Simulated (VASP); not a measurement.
Here is a VASP 6.6.1 calculation.

The input INCAR:

```
PREC     = Accurate       # precision mode
ENCUT    = 520            # plane-wave cutoff, eV
EDIFF    = 1E-6           # SCF threshold, eV
ISMEAR   = 0              # smearing method
SIGMA    = 0.15           # smearing width, eV
LREAL    = F              # projectors in reciprocal space
LASPH    = T              # aspherical terms in the spheres
NELM     = 100            # most SCF steps
ALGO     = Fast           # electronic algorithm
ISIF     = 2              # what is computed and relaxed
LWAVE    = F              # write WAVECAR
LCHARG   = F              # write CHGCAR
GGA      = PS             # functional
NBANDS   = 8              # bands
```

The input KPOINTS:

```
Automatic mesh
0
Gamma
  26 26 26
```

Contents of POSCAR:

```
Al
1.0
   -1.6425838815      1.5702941263      1.6064390039
    1.6425838815     -1.5702941263      1.6064390039
    1.6425838815      1.5702941263     -1.6064390039
Al
1
Direct
    0.0000000000      0.0000000000      0.0000000000
```

Potentials or basis: VASP PAW PBE potentials, release 64 (Al).

Launch:

```sh
$ cat potpaw_PBE.64/Al/POTCAR > POTCAR
$ mpirun -np 1 vasp_std > vasp.out
```

(1) What does it give for the pressure?

(2) Predict the band gap on the k mesh.

## Answers

(1) 0.0 GPa.

(2) zero (an odd number of electrons rules out a gap without spin polarisation).

Caveat: the cell differs from its parent crystal (strain +0.0225 x Voigt [1, -1, 0, 0, 0, 0]); the PAW data sets were made with another functional, which shifts forces and pressure a little.

A run of the PBEsol single point behind this needed 2.8 min (wall time) on one MPI rank of Intel Xeon 6975P-C (Granite Rapids). The host was shared with other jobs, which can slow a run.
